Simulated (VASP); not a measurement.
# Pb (P6_3/mmc) in VASP: further runs

Runs on Pb. Level: r2SCAN. Tasks: single point.

All numbers are computed with VASP 6.6.1; they aren't measurements. Logs are shortened: lines on timing, memory, paths and dates and some standing lists are left out, and cuts for length are marked.

## (1) The cell of the first run

Symmetry: P6_3/mmc, No. 194, hexagonal system. Conventional cell: a = 2.702 Å, b = 2.702 Å, c = 4.266 Å, α = 90.00°, β = 90.00°, γ = 120.00°. Within 3.5 Å of Pb (site symmetry -6m2) lie 12 Pb at 2.64 to 2.70 Å.

This isn't the form of Pb at room conditions, which is fcc.

## (2) Single point, r2SCAN

POSCAR

```
Pb
1.0
    2.7024647918      0.0000000000      0.0000000000
   -1.3512323959      2.3404031625      0.0000000000
    0.0000000000      0.0000000000      4.2658390126
Pb
2
Direct
    0.3333333333      0.6666666667      0.2500000000
    0.6666666667      0.3333333333      0.7500000000
```

INCAR.step1

```
SYSTEM = Pb
PREC = Accurate
ENCUT = 520
ISMEAR = 0
SIGMA = 0.1
LREAL = .FALSE.
LASPH = .TRUE.
NELM = 80
NBANDS = 21
GGA = PE
ALGO = Normal
EDIFF = 1E-4
LWAVE = .TRUE.
LCHARG = .FALSE.
```

INCAR.step2

```
SYSTEM = Pb
PREC = Accurate
ENCUT = 520
EDIFF = 1E-6
ISMEAR = 0
SIGMA = 0.1
LREAL = .FALSE.
LASPH = .TRUE.
NELM = 80
ALGO = Normal
ISIF = 2
LWAVE = .FALSE.
LCHARG = .TRUE.
METAGGA = R2SCAN
LMIXTAU = .TRUE.
LELF = .TRUE.
LVHAR = .TRUE.
NBANDS = 21
ISTART = 1
```

KPOINTS

```
regular mesh
0
G
  6 6 4
  0 0 0
```

Potentials or basis: VASP PAW PBE potentials, release 64 (Pb_d).

On the command line:

```bash
$ cat potpaw_PBE.64/Pb_d/POTCAR > POTCAR
$ cp INCAR.step1 INCAR
$ mpirun -np 1 vasp_std > vasp.out
$ cp INCAR.step2 INCAR
$ mpirun -np 1 vasp_std > vasp.out
```

OUTCAR:

```text
SYSTEM = Pb
   PREC = Accurate
   ENCUT = 520
   EDIFF = 1E-6
   ISMEAR = 0
   LREAL = .FALSE.
   LASPH = .TRUE.
   NELM = 80
   ISIF = 2
   METAGGA = R2SCAN
   ISTART = 1

 ion  position               nearest neighbor table
   1  0.333  0.667  0.250-   2 2.64   2 2.64   2 2.64   2 2.64   2 2.64   2 2.64   2 3.78   2 3.78
                             2 3.78   2 3.78   2 3.78   2 3.78
   2  0.667  0.333  0.750-   1 2.64   1 2.64   1 2.64   1 2.64   1 2.64   1 2.64   1 3.78   1 3.78
                             1 3.78   1 3.78   1 3.78   1 3.78

  LATTYP: Found a hexagonal cell.
 ALAT       =     2.7024647918
 C/A-ratio  =     1.5784993853

  Lattice vectors:

 A1 = (   2.7024647918,   0.0000000000,   0.0000000000)
 A2 = (  -1.3512323959,   2.3404031625,   0.0000000000)
 A3 = (   0.0000000000,   0.0000000000,   4.2658390126)

Analysis of symmetry for initial positions (statically):
=====================================================================
 Subroutine PRICEL returns:
 Original cell was already a primitive cell.

 Routine SETGRP: Setting up the symmetry group for a
 hexagonal supercell.

 Subroutine GETGRP returns: Found 24 space group operations
 (whereof 12 operations were pure point group operations)
 out of a pool of 24 trial point group operations.

The static configuration has the point symmetry D_3d.
 The point group associated with its full space group is D_6h.

Analysis of symmetry for dynamics (positions and initial velocities):
=====================================================================
 Subroutine PRICEL returns:
 Original cell was already a primitive cell.

 Routine SETGRP: Setting up the symmetry group for a
 hexagonal supercell.

 Subroutine GETGRP returns: Found 24 space group operations
 (whereof 12 operations were pure point group operations)
 out of a pool of 24 trial point group operations.

The dynamic configuration has the point symmetry D_3d.
 The point group associated with its full space group is D_6h.

 Subroutine INISYM returns: Found 24 space group operations
 (whereof 12 operations are pure point group operations),
 and found     1 'primitive' translations

----------------------------------------------------------------------------------------

                                     Primitive cell

  volume of cell :      26.9808

  direct lattice vectors                    reciprocal lattice vectors
     2.702464792  0.000000000  0.000000000     0.370032573  0.213638406  0.000000000
    -1.351232396  2.340403162  0.000000000     0.000000000  0.427276811  0.000000000
     0.000000000  0.000000000  4.265839013     0.000000000  0.000000000  0.234420473

  length of vectors
     2.702464792  2.702464792  4.265839013     0.427276811  0.427276811  0.234420473

  position of ions in fractional coordinates (direct lattice)
     0.333333333  0.666666667  0.250000000
     0.666666667  0.333333333  0.750000000

  ion indices of the primitive-cell ions
   primitive index   ion index
                 1           1
                 2           2

----------------------------------------------------------------------------------------

 KPOINTS: regular mesh

Automatic generation of k-mesh.
 Grid dimensions read from file:
 generate k-points for:    6    6    4

 Generating k-lattice:

  Cartesian coordinates                     Fractional coordinates (reciprocal lattice)
     0.061672095  0.035606401  0.000000000     0.166666667 -0.000000000  0.000000000
     0.000000000  0.071212802  0.000000000     0.000000000  0.166666667  0.000000000
     0.000000000  0.000000000  0.058605118     0.000000000  0.000000000  0.250000000

  Length of vectors
     0.071212802  0.071212802  0.058605118

  Shift w.r.t. Gamma in fractional coordinates (k-lattice)
     0.000000000  0.000000000  0.000000000

 Subroutine IBZKPT returns following result:
 ===========================================

 Found     21 irreducible k-points:

 Following reciprocal coordinates:
            Coordinates               Weight
  0.000000  0.000000  0.000000      1.000000
  0.166667  0.000000  0.000000      6.000000
  0.333333 -0.000000  0.000000      6.000000
  0.500000 -0.000000  0.000000      3.000000
  0.166667  0.166667  0.000000      6.000000
  0.333333  0.166667  0.000000     12.000000
[... 13 lines left out ...]
  0.333333  0.166667  0.500000     12.000000
  0.333333  0.333333  0.500000      2.000000
   k-points           NKPTS =     21   k-points in BZ     NKDIM =     21   number of bands    NBANDS=     21
   number of dos      NEDOS =    301   number of ions     NIONS =      2
   total plane-waves  NPLWV =  12800
   dimension x,y,z NGX =    20 NGY =   20 NGZ =   32
   dimension x,y,z NGXF=    40 NGYF=   40 NGZF=   64
   ions per type =               2
   NGX,Y,Z   is equivalent  to a cutoff of  12.30, 12.30, 12.47 a.u.
   NGXF,Y,Z  is equivalent  to a cutoff of  24.61, 24.61, 24.94 a.u.
 SYSTEM =  Pb
   PREC   = accura    normal or accurate (medium, high low for compatibility)
   ISTART =      1    job   : 0-new  1-cont  2-samecut
   ICHARG =      0    charge: 1-file 2-atom 10-const
   ISPIN  =      1    spin polarized calculation?
   LNONCOLLINEAR =      F non collinear calculations
   LSORBIT =      F    spin-orbit coupling
   LASPH  =      T    aspherical Exc in radial PAW
   ENCUT  =  520.0 eV  38.22 Ry    6.18 a.u.   5.02  5.02  7.93*2*pi/ulx,y,z
   NELM   =     80;   NELMIN=  2; NELMDL=  0     # of ELM steps
   EDIFF  = 0.1E-05   stopping-criterion for ELM
   LREAL  =      F    real-space projection
[... 7 lines left out ...]
   TEBEG  =    0.0;   TEEND  =   0.0 temperature during run
   PSTRESS=    0.0 pullay stress
   NELECT =      28.0000    total number of electrons
   NUPDOWN=      -1.0000    fix difference up-down
   EMIN   =  10.00;   EMAX   =-10.00  energy-range for DOS
   EFERMI =   0.00;   METHOD = LEGACY
   ISMEAR =     0;   SIGMA  =   0.10  broadening in eV -4-tet -1-fermi 0-gaus
   EFERMI_NEDOS =   21; number of points for ismear=-14 and -15
   IALGO  =     38    algorithm
   IMIX   =      4    mixing-type and parameters
     AMIX     =   0.40;   BMIX     =  1.00
     AMIX_MAG =   1.60;   BMIX_MAG =  1.00
  volume/ion in A,a.u.               =      13.49        91.04
  Fermi-wavevector in a.u.,A,eV,Ry     =   1.657458  3.132141 37.377462  2.747166
  Thomas-Fermi vector in A             =   2.745207
   LORBIT       =      0    0 simple, 1 ext, 2 COOP (PROOUT), +10 PAW based schemes
   METAGGA = R2SCAN    functional components
   LHFCALC =     F    Hartree Fock is set to
   AEXX    =    0.0000 exact exchange contribution
   IVDW    =     0    specifies the selected vdW correction
   LEPSILON=     F    determine dielectric tensor
   LRPA    =     F    only Hartree local field effects (RPA)
 non-spin polarized calculation
 Gauss-broadening in eV      SIGMA  =   0.10
  energy-cutoff  :      520.00
  volume of cell :       26.98
 maximum number of plane-waves:       740
 NGX is ok and might be reduce to    20
   NGX =  9   NGY =  9   NGZ = 15

 number of electron      28.0000009 magnetization

 Free energy of the ion-electron system (eV)
  ---------------------------------------------------
  ext. energy  EPLUGINS =         0.00000000
  ---------------------------------------------------
  free energy    TOTEN  =       -98.74680244 eV

  energy without entropy =      -98.74171444  energy(sigma->0) =      -98.74425844

 E-fermi :  22.5239     XC(G=0): -16.1271

 val. band max:       22.4405209882   @ k =   0.1667   0.1667   0.0000
 cond. band min:      22.5742666724   @ k =   0.1667   0.1667   0.2500
 fundamental gap:      0.1337456843
 Fermi energy:        22.5238548978

 k-point     1 :       0.0000    0.0000    0.0000
  band No.  band energies     occupation
      1      -0.7039      2.00000
      2      -0.3677      2.00000
      3       0.8800      2.00000
      4       0.8800      2.00000
      5       0.8883      2.00000
      6       1.1662      2.00000
[... 13 lines left out ...]
     20      36.3258      0.00000
     21      37.1766      0.00000

 k-point     2 :       0.1667    0.0000    0.0000
  band No.  band energies     occupation
      1      -0.3715      2.00000
      2       0.1719      2.00000
      3       0.7306      2.00000
      4       1.0004      2.00000
      5       1.1350      2.00000
      6       1.1529      2.00000
[... 13 lines left out ...]
     20      35.7296      0.00000
     21      37.7984      0.00000

 k-point     3 :       0.3333   -0.0000    0.0000
  band No.  band energies     occupation
      1      -0.6092      2.00000
      2       0.0220      2.00000
      3       0.1039      2.00000
      4       0.7457      2.00000
      5       1.2959      2.00000
      6       1.6458      2.00000
[... 13 lines left out ...]
     20      34.1409      0.00000
     21      38.5777      0.00000

 k-point     4 :       0.5000   -0.0000    0.0000
  band No.  band energies     occupation
      1      -0.8632      2.00000
      2      -0.3315      2.00000
      3      -0.1714      2.00000
      4       0.5754      2.00000
      5       1.4578      2.00000
      6       1.5762      2.00000
[... 13 lines left out ...]
     20      32.1926      0.00000
     21      40.3305      0.00000

 k-point     5 :       0.1667    0.1667    0.0000
  band No.  band energies     occupation
      1      -0.0364      2.00000
      2       0.0720      2.00000
      3       0.3729      2.00000
      4       0.7918      2.00000
      5       1.2110      2.00000
      6       1.2222      2.00000
[... 13 lines left out ...]
     20      35.0494      0.00000
     21      36.6308      0.00000
[... 310 lines left out ...]
     20      31.2731      0.00000
     21      36.7481      0.00000

 k-point    19 :       0.1667    0.1667    0.5000
  band No.  band energies     occupation
      1      -0.0237      2.00000
      2      -0.0237      2.00000
      3       0.7679      2.00000
      4       0.7679      2.00000
      5       1.1438      2.00000
      6       1.1438      2.00000
[... 13 lines left out ...]
     20      35.5581      0.00000
     21      37.3982      0.00000

 k-point    20 :       0.3333    0.1667    0.5000
  band No.  band energies     occupation
      1      -0.2904      2.00000
      2      -0.2904      2.00000
      3       0.3637      2.00000
      4       0.3637      2.00000
      5       1.4587      2.00000
      6       1.4587      2.00000
[... 13 lines left out ...]
     20      35.3664      0.00000
     21      36.9341      0.00000

 k-point    21 :       0.3333    0.3333    0.5000
  band No.  band energies     occupation
      1      -0.1260      2.00000
      2      -0.1260      2.00000
      3       0.7761      2.00000
      4       0.7761      2.00000
      5       1.3444      2.00000
      6       1.3444      2.00000
[... 13 lines left out ...]
     20      33.9005      0.00000
     21      36.6821      0.00000

------------------------ aborting loop because EDIFF is reached ----------------------------------------

  FORCE on cell =-STRESS in cart. coord.  units (eV):
  Direction    XX          YY          ZZ          XY          YZ          ZX
  --------------------------------------------------------------------------------------
  -------------------------------------------------------------------------------------
  Total       46.5599910     46.5599910     50.8805079      0.0000000      0.0000000      0.0000000
  in kB     2764.8290704   2764.8290704   3021.3903498      0.0000000      0.0000000      0.0000000
  external PRESSURE =    2850.3494969 kB  Pullay stress =       0.0000000 kB

 VOLUME and BASIS-vectors are now :
 -----------------------------------------------------------------------------
  energy-cutoff  :      520.00
  volume of cell :       26.98
      direct lattice vectors                 reciprocal lattice vectors
     2.702464792  0.000000000  0.000000000     0.370032573  0.213638406  0.000000000
    -1.351232396  2.340403162  0.000000000     0.000000000  0.427276811  0.000000000
     0.000000000  0.000000000  4.265839013     0.000000000  0.000000000  0.234420473

 POSITION                                       TOTAL-FORCE (eV/Angst)
 -----------------------------------------------------------------------------------
     -0.00000      1.56027      1.06646        -0.000000      0.000000      0.000000
      1.35123      0.78013      3.19938         0.000000     -0.000000      0.000000
 -----------------------------------------------------------------------------------
    total drift:                                0.000000     -0.000000      0.000000

  FREE ENERGIE OF THE ION-ELECTRON SYSTEM (eV)
  ---------------------------------------------------
  free  energy   TOTEN  =       -98.7468024438 eV

  energy  without entropy=      -98.7417144399  energy(sigma->0) =      -98.74425844
```

Wall time 61 s (1 thread of Intel Xeon 8259CL, shared host); peak memory 0.14 GiB.

Results:

```yaml
Free_energy: -98.7468 eV
Pressure: 285.0 GPa
Band_gap_on_the_k_mesh: zero (bands 14 and 15 overlap by 11.83 eV)
```

Stress tensor (GPa, compression positive):
```
276.48   0.00   0.00
  0.00 276.48   0.00
  0.00   0.00 302.14
```

Caveat: the k points lie up to 0.45 Å⁻¹ apart, too coarse for converged energies and pressures of a metal; the PAW data sets were made with another functional, which shifts forces and pressure a little; spin-orbit coupling is left out, which moves the levels of the heavy elements.

## (3) Single point, r2SCAN

This run uses another cell than the first one, of 30.86 Å³/atom.

POSCAR

```
Pb
1.0
    3.5125720252      0.0000000000      0.0000000000
   -1.7562860126      3.0419766064      0.0000000000
    0.0000000000      0.0000000000      5.7771420535
Pb
2
Direct
    0.3333333333      0.6666666667      0.2500000000
    0.6666666667      0.3333333333      0.7500000000
```

INCAR.step1

```
  PREC = Accurate
  ENCUT = 520
  ISMEAR = 0
  SIGMA = 0.1
  LREAL = F
  LASPH = T
  NELM = 80
  NBANDS = 21
  GGA = PE
  ALGO = Normal
  EDIFF = 1E-4
  LWAVE = T
  LCHARG = F
```

INCAR.step2

```
  PREC = Accurate
  ENCUT = 520
  EDIFF = 1E-7
  ISMEAR = 0
  SIGMA = 0.1
  LREAL = F
  LASPH = T
  NELM = 80
  ALGO = Normal
  ISIF = 2
  LWAVE = F
  LCHARG = F
  METAGGA = R2SCAN
  LMIXTAU = T
  NBANDS = 21
  ISTART = 1
```

KPOINTS

```
Automatic mesh
0
Gamma
  12 12 6
```

Potentials or basis: VASP PAW PBE potentials, release 64 (Pb_d).

On the command line:

```bash
$ cat potpaw_PBE.64/Pb_d/POTCAR > POTCAR
$ cp INCAR.step1 INCAR
$ mpirun -np 1 vasp_std > vasp.out
$ cp INCAR.step2 INCAR
$ mpirun -np 1 vasp_std > vasp.out
```

OUTCAR:

```text
PREC = Accurate
   ENCUT = 520
   EDIFF = 1E-7
   ISMEAR = 0
   LREAL = F
   LASPH = T
   NELM = 80
   ISIF = 2
   METAGGA = R2SCAN
   ISTART = 1

 ion  position               nearest neighbor table
   1  0.333  0.667  0.250-   2 3.53   2 3.53   2 3.53   2 3.53   2 3.53   2 3.53
   2  0.667  0.333  0.750-   1 3.53   1 3.53   1 3.53   1 3.53   1 3.53   1 3.53

  LATTYP: Found a hexagonal cell.
 ALAT       =     3.5125720252
 C/A-ratio  =     1.6447042259

  Lattice vectors:
[... 764 lines left out ...]

 [... further k-points ...]

------------------------ aborting loop because EDIFF is reached ----------------------------------------

  FORCE on cell =-STRESS in cart. coord.  units (eV):
  Direction    XX          YY          ZZ          XY          YZ          ZX
  --------------------------------------------------------------------------------------
  -------------------------------------------------------------------------------------
  Total       -0.0190147     -0.0190147      0.1108512      0.0000000      0.0000000      0.0000000
  in kB       -0.4935216     -0.4935216      2.8771121      0.0000000      0.0000000      0.0000000
  external PRESSURE =       0.6300230 kB  Pullay stress =       0.0000000 kB

 VOLUME and BASIS-vectors are now :
 -----------------------------------------------------------------------------
  energy-cutoff  :      520.00
  volume of cell :       61.73
      direct lattice vectors                 reciprocal lattice vectors
     3.512572025  0.000000000  0.000000000     0.284691671  0.164366813  0.000000000
    -1.756286013  3.041976606  0.000000000     0.000000000  0.328733626  0.000000000
     0.000000000  0.000000000  5.777142054     0.000000000  0.000000000  0.173095969

 POSITION                                       TOTAL-FORCE (eV/Angst)
 -----------------------------------------------------------------------------------
     -0.00000      2.02798      1.44429        -0.000000      0.000000      0.000000
      1.75629      1.01399      4.33286         0.000000     -0.000000      0.000000
 -----------------------------------------------------------------------------------
    total drift:                                0.000000     -0.000000      0.000000

  FREE ENERGIE OF THE ION-ELECTRON SYSTEM (eV)
  ---------------------------------------------------
  free  energy   TOTEN  =      -112.5389689090 eV

  energy  without entropy=     -112.5346364803  energy(sigma->0) =     -112.53680269
```

OUTCAR.step1:

```text
PREC = Accurate
   ENCUT = 520
   ISMEAR = 0
   LREAL = F
   LASPH = T
[... 800 lines left out ...]
 -----------------------------------------------------------------------------------
     -0.00000      2.02798      1.44429         0.000000     -0.000000      0.000000
      1.75629      1.01399      4.33286         0.000000      0.000000      0.000000
 -----------------------------------------------------------------------------------
    total drift:                                0.000000     -0.000000      0.000000

  FREE ENERGIE OF THE ION-ELECTRON SYSTEM (eV)
  ---------------------------------------------------
  free  energy   TOTEN  =        -7.0986006678 eV

  energy  without entropy=       -7.0938668619  energy(sigma->0) =       -7.09623376
```

OSZICAR.step1:

```text
N       E                     dE             d eps       ncg     rms          rms(c)
DAV:   1     0.295408714474E+03    0.29541E+03   -0.14243E+04  3192   0.161E+03
DAV:   2     0.142932771009E+02   -0.28112E+03   -0.27479E+03  3252   0.408E+02
DAV:   3    -0.644816886876E+01   -0.20741E+02   -0.20517E+02  3928   0.136E+02
DAV:   4    -0.708877423459E+01   -0.64061E+00   -0.64034E+00  3823   0.272E+01
DAV:   5    -0.712107150325E+01   -0.32297E-01   -0.32297E-01  4373   0.562E+00    0.728E-01
DAV:   6    -0.710312472360E+01    0.17947E-01   -0.38406E-02  4345   0.252E+00    0.367E-01
DAV:   7    -0.709871255993E+01    0.44122E-02   -0.14147E-02  4333   0.157E+00    0.130E-01
DAV:   8    -0.709861711033E+01    0.95450E-04   -0.11035E-03  4131   0.459E-01    0.186E-02
DAV:   9    -0.709860066778E+01    0.16443E-04   -0.38314E-05  2171   0.102E-01
   1 F= -.70986007E+01 E0= -.70962338E+01  d E =-.473381E-02
```

Wall time 8.7 min (1 thread of Intel Xeon 8259CL, shared host); peak memory 0.24 GiB.

What came out:

* Free energy: -112.5390 eV
* Pressure: 0.1 GPa
* Band gap on the k mesh: zero (bands 14 and 15 overlap by 8.05 eV)

Caveat: the PAW data sets were made with another functional, which shifts forces and pressure a little; spin-orbit coupling is left out, which moves the levels of the heavy elements.
